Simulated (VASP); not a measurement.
# SiO2 (P3_221) in VASP: further runs, part 2 of 2

VASP 6.6.1. Earlier steps stand in the parts before.

## 4. Single point, RPBE

The input, INCAR:

```
SYSTEM = SiO2
PREC = Accurate
ENCUT = 600
EDIFF = 1E-6
ISMEAR = -1
SIGMA = 0.05
LREAL = .False.
LASPH = .True.
NELM = 120
ALGO = Normal
ISIF = 2
LWAVE = .False.
LCHARG = .False.
GGA = RP
NBANDS = 34
GGA_COMPAT = .False.
```

The input, KPOINTS:

```
regular mesh
0
Gamma
  6 6 5
  0 0 0
```

The input, POSCAR:

```
SiO2
1.0
    4.9165578074      0.0000000000      0.0000000000
   -2.4582789037      4.2578639604      0.0000000000
    0.0000000000      0.0000000000      5.4316252501
Si O
3 6
Direct
    0.4687982300      0.0000000000      0.6666666667
    0.5312017700      0.5312017700      0.0000000000
    0.0000000000      0.4687982300      0.3333333333
    0.7314397900      0.1445383600      0.4521804000
    0.8554616400      0.5869014300      0.1188470667
    0.4130985700      0.2685602100      0.7855137333
    0.2685602100      0.4130985700      0.2144862667
    0.5869014300      0.8554616400      0.8811529333
    0.1445383600      0.7314397900      0.5478196000
```

Potentials or basis: VASP PAW PBE potentials, release 64 (Si, O).

Started as:

```
> cat potpaw_PBE.64/Si/POTCAR potpaw_PBE.64/O/POTCAR > POTCAR
> mpirun -np 1 vasp_std > vasp.out
```

OUTCAR:

```text
SYSTEM = SiO2
   PREC = Accurate
   ENCUT = 600
   EDIFF = 1E-6
   ISMEAR = -1
   LREAL = .False.
   LASPH = .True.
   NELM = 120
   ISIF = 2
   GGA = RP

 ion  position               nearest neighbor table
   1  0.469  0.000  0.667-   6 1.61   9 1.61   8 1.62   4 1.62   2 3.06   2 3.06   3 3.06   3 3.06

   2  0.531  0.531  0.000-   5 1.61   8 1.61   7 1.62   6 1.62   3 3.06   3 3.06   1 3.06   1 3.06

   3  0.000  0.469  0.333-   7 1.61   4 1.61   5 1.62   9 1.62   2 3.06   2 3.06   1 3.06   1 3.06

   4  0.731  0.145  0.452-   3 1.61   1 1.62
[... 1109 lines left out ...]
  Total        5.9830042      5.9830042      5.8875992      0.0000000      0.0000000      0.0000000
  in kB       84.3038012     84.3038012     82.9594929      0.0000000      0.0000000      0.0000000
  external PRESSURE =      83.8556985 kB  Pullay stress =       0.0000000 kB

 VOLUME and BASIS-vectors are now :
 -----------------------------------------------------------------------------
  energy-cutoff  :      600.00
  volume of cell :      113.71
      direct lattice vectors                 reciprocal lattice vectors
     4.916557807  0.000000000  0.000000000     0.203394334  0.117429773  0.000000000
    -2.458278904  4.257863960  0.000000000     0.000000000  0.234859547  0.000000000
     0.000000000  0.000000000  5.431625250     0.000000000  0.000000000  0.184106958

 POSITION                                       TOTAL-FORCE (eV/Angst)
 -----------------------------------------------------------------------------------
      2.30487      0.00000      3.62108         0.045041     -0.000000      0.000000
      1.30584      2.26178      0.00000        -0.022520     -0.039007      0.000000
     -1.15244      1.99608      1.81054        -0.022520      0.039007      0.000000
      3.24085      0.61542      2.45607         0.171843     -0.271376     -0.179131
      2.76316      2.49895      0.64553         0.149097      0.284509     -0.179131
      1.37083      1.14349      4.26662        -0.320940     -0.013133     -0.179131
      0.30488      1.75892      1.16501         0.149097     -0.284509      0.179131
      0.78257      3.64244      4.78609         0.171843      0.271376      0.179131
     -1.08745      3.11437      2.97555        -0.320940      0.013133      0.179131
 -----------------------------------------------------------------------------------
    total drift:                               -0.000001     -0.000001     -0.000000

  FREE ENERGIE OF THE ION-ELECTRON SYSTEM (eV)
  ---------------------------------------------------
  free  energy   TOTEN  =       -68.1533508502 eV

  energy  without entropy=      -68.1533508501  energy(sigma->0) =      -68.15335085
```

OSZICAR:

```text
N       E                     dE             d eps       ncg     rms          rms(c)
DAV:   1     0.303536962805E+03    0.30354E+03   -0.27215E+04  1836   0.146E+03
DAV:   2    -0.576752990077E+02   -0.36121E+03   -0.34964E+03  2388   0.318E+02
DAV:   3    -0.771945040753E+02   -0.19519E+02   -0.19428E+02  2334   0.770E+01
DAV:   4    -0.774099347751E+02   -0.21543E+00   -0.21524E+00  2296   0.905E+00
DAV:   5    -0.774129208511E+02   -0.29861E-02   -0.29848E-02  2328   0.106E+00    0.267E+01
DAV:   6    -0.679931232095E+02    0.94198E+01   -0.33226E+01  2170   0.311E+01    0.133E+01
DAV:   7    -0.680742220051E+02   -0.81099E-01   -0.11525E+00  2232   0.516E+00    0.465E+00
DAV:   8    -0.681188832540E+02   -0.44661E-01   -0.59459E-02  2260   0.184E+00    0.176E+00
DAV:   9    -0.681500794619E+02   -0.31196E-01   -0.42689E-02  2016   0.142E+00    0.427E-01
DAV:  10    -0.681532850433E+02   -0.32056E-02   -0.51630E-03  2238   0.410E-01    0.103E-01
DAV:  11    -0.681533203238E+02   -0.35281E-04   -0.94832E-04  2264   0.189E-01    0.210E-02
DAV:  12    -0.681533423191E+02   -0.21995E-04   -0.35853E-05  2278   0.367E-02    0.219E-02
DAV:  13    -0.681533495659E+02   -0.72468E-05   -0.13808E-05  2112   0.232E-02    0.539E-03
DAV:  14    -0.681533507290E+02   -0.11631E-05   -0.19433E-06  1838   0.870E-03    0.133E-03
DAV:  15    -0.681533508502E+02   -0.12118E-06   -0.16929E-07  1520   0.295E-03
   1 F= -.68153351E+02 E0= -.68153351E+02  d E =-.119982E-09
```

stdout:

```text
POSCAR found type information on POSCAR SiO
 POSCAR found :  2 types and       9 ions
 scaLAPACK will be used
 -----------------------------------------------------------------------------
|                                                                             |
|                                                                             |
|     You enforced a specific xc type in the INCAR file but a different       |
|     I HOPE YOU KNOW WHAT YOU ARE DOING!                                     |
|                                                                             |
 -----------------------------------------------------------------------------

 LDA part: xc-table for (Slater+PW92), standard interpolation
 POSCAR, INCAR and KPOINTS ok, starting setup
 FFT: planning ... GRIDC
 FFT: planning ... GRID_SOFT
 FFT: planning ... GRID
 WAVECAR not read
 entering main loop
```

It took 1.9 min on 1 thread of Intel Xeon Platinum 8375C at 2.90GHz (Ice Lake), shared host; peak memory 0.3 GiB.

What came out:

- Free energy: -68.1534 eV
- Pressure: 8.4 GPa
- Largest force: 0.368 eV/Å
- Band gap on the k mesh: 6.18 eV (least direct gap 6.48 eV)

Forces in eV/Å, atoms in the order of the input:
```
Si   0.045  0.000  0.000
Si  -0.023 -0.039  0.000
Si  -0.023  0.039  0.000
O    0.172 -0.271 -0.179
O    0.149  0.285 -0.179
O   -0.321 -0.013 -0.179
O    0.149 -0.285  0.179
O    0.172  0.271  0.179
O   -0.321  0.013  0.179
```

Stress tensor (GPa, compression positive):
```
8.43 0.00 0.00
0.00 8.43 0.00
0.00 0.00 8.30
```

Levels at points of the mesh, in eV from the valence-band top:
| k point | band 20 | band 21 | band 22 | band 23 | band 24 | band 25 | band 26 | band 27 | band 28 | band 29 |
| --- | --- | --- | --- | --- | --- | --- | --- | --- | --- | --- |
| (0.00, 0.00, 0.00) | -0.99 | -0.99 | -0.67 | -0.30 | -0.30 | 6.18 | 9.46 | 9.46 | 9.91 | 9.91 |
| (0.50, 0.00, 0.00) | -1.09 | -1.01 | -0.77 | -0.27 | -0.03 | 8.40 | 9.17 | 9.80 | 9.90 | 10.72 |

Caveat: the cell stands under pressure; the PAW data sets were made with another functional, which shifts forces and pressure a little; an odd mesh through Γ misses points on the zone boundary, where band edges can lie.

## 5. Summary

```tsv
level	potentials or basis	cell	k mesh	gap on the mesh (eV)	pressure (GPa)	largest force (eV/Å)
PBE	VASP PAW PBE potentials, release 64 (Si, O)	a = 4.917, b = 4.917, c = 5.432 Å, angles 90.0, 90.0, 120.0°, 9 atoms, atomic positions A	4 × 4 × 3	5.97	5.5	0.28
LDA	VASP PAW LDA potentials, release 64 (Si, O)	a = 4.869, b = 4.869, c = 5.367 Å, angles 90.0, 90.0, 120.0°, 9 atoms, atomic positions B	6 × 6 × 5	5.83	0.4	0.03
RPBE	VASP PAW PBE potentials, release 64 (Si, O)	a = 4.917, b = 4.917, c = 5.432 Å, angles 90.0, 90.0, 120.0°, 9 atoms, atomic positions A	6 × 6 × 5	6.18	8.4	0.37
```

Alike in all rows: task single point; no spin polarisation; cutoff (eV) 600; smearing fermi-dirac 0.05 eV.

Caveats: an odd mesh through Γ misses points on the zone boundary, where band edges can lie; the cell stands under pressure (at least some runs); the PAW data sets were made with another functional, which shifts forces and pressure a little (at least some runs).

Total energies depend on the potentials used, so only differences within one code and one set of settings carry meaning.
